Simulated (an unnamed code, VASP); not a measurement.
# Tl: VASP beside the unnamed code

```
CELL_PARAMETERS angstrom
-2.97088 2.97088 1.58630
2.97088 -2.97088 1.58630
2.97088 2.97088 -1.58630
ATOMIC_POSITIONS crystal
Tl 0.62500 0.87500 0.75000
Tl 0.37500 0.12500 0.25000
```

Change from the starting cell: volume scaled by 0.84, LAPW.

Alike in both runs: task single point; functional PBE; k mesh 13 × 13 × 13; occupations fermi-dirac, width 0.08 eV; no spin polarisation.

```csv
,VASP,unnamed code
version,VASP 6.6.1,unnamed code
potentials or method,"VASP PAW PBE potentials, release 64 (Tl_d), cutoff 520 eV","all-electron LAPW, scalar-relativistic"
```

|  | VASP | unnamed code | unnamed code less VASP |
| --- | --- | --- | --- |
| pressure (GPa) | 6.4 | 6.4 | +0.06 |

The unnamed code ran all-electron here, and VASP with PAW potentials.

Neither program's run includes spin-orbit coupling.

Time and hardware:

- unnamed code: 89 s of wall time on 1 thread of an Arm Neoverse V1, started by `dft run input.yaml --threads 1 --pin off --max-ram 2048MiB --backend cpu --events-out ev --progress --plain --runs-dir out`.

Each time is that of a single run on a host shared with other jobs, which can slow it. A run may also have computed things that aren't shown. The unnamed code was a development build.
